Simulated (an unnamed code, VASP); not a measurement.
**Ge: VASP beside the unnamed code**

Contents of POSCAR:

```
Ge
1.0
    0.0000000000      2.8289100000      2.8289100000
    2.8289100000      0.0000000000      2.8289100000
    2.8289100000      2.8289100000      0.0000000000
Ge
2
Direct
    0.5000000000      0.5000000000      0.5000000000
    0.7500000000      0.7500000000      0.7500000000
```

The input INCAR.step1:

```
  PREC = Accurate
  ENCUT = 600
  ISMEAR = 0
  SIGMA = 0.01
  LREAL = False
  LASPH = True
  NELM = 100
  GGA = PE
  ALGO = Normal
  EDIFF = 1E-4
  LWAVE = True
  LCHARG = False
```

The input INCAR.step2:

```
  PREC = Accurate
  ENCUT = 600
  EDIFF = 1E-6
  ISMEAR = 0
  SIGMA = 0.01
  LREAL = False
  LASPH = True
  NELM = 100
  ALGO = Normal
  ISIF = 3
  LWAVE = False
  LCHARG = False
  METAGGA = R2SCAN
  LMIXTAU = True
  IBRION = 2
  NSW = 100
  EDIFFG = -0.002
  ISTART = 1
```

Contents of KPOINTS:

```
regular mesh
0
Gamma
  14 14 14
```

Input for the unnamed code:

```yaml
crystal:
  lattice:
    - [0.0, 2.82891, 2.82891]
    - [2.82891, 0.0, 2.82891]
    - [2.82891, 2.82891, 0.0]
  atoms:
    - { symbol: Ge, position: [0.5, 0.5, 0.5] }
    - { symbol: Ge, position: [0.75, 0.75, 0.75] }
kpoints:
  mp_grid: { grid: [14, 14, 14] }
scf:
  occupations: { method: fixed }
  algorithm: direct_min
  n_extra_bands: 16
hamiltonian:
  xc: r2scan
  pseudopotentials: { kind: paw }
relax:
  f_tol: 0.002
  max_steps: 80
  cell: {}
output:
  forces: true
  stress: true
```

Alike in both runs: task relaxation of cell and atoms; functional r2SCAN; k mesh 14 × 14 × 14; no spin polarisation.

|  | VASP | unnamed code |
| --- | --- | --- |
| version | VASP 6.6.1 | unnamed code |
| potentials or method | VASP PAW PBE potentials, release 64 (Ge_d) | PAW with the unnamed code's default frozen-core files, scalar-relativistic |
| plane-wave cutoff (eV) | 600 | 500 |
| occupations | gaussian, width 0.01 eV | fixed |
| valence electrons in the cell | 28 | 28 |

```csv
,VASP,unnamed code,unnamed code less VASP
"gap on the k mesh at the Fermi level, each at its own relaxed structure (eV)",0.30,0.35,+0.052
relaxed volume (Å³/atom),22.88,22.85,-0.034
relaxed length of the cell vector where the two differ most in proportion (Å),4.015,4.013,-0.0020
```

VASP's potentials were made for PBE, not for r2SCAN.

Cost of the runs:

- unnamed code: 89 s of wall time on 1 thread of an Arm Neoverse V1, started by `dft run input.yaml --threads 1 --pin off --max-ram 2560MiB --backend cpu --events-out ev --progress --plain --runs-dir out`.

Each run was timed once on a shared host, so it is rough. The unnamed code's time covers its whole relaxation, of 4 steps. The unnamed code was a development build. These times show the scale of the cost.
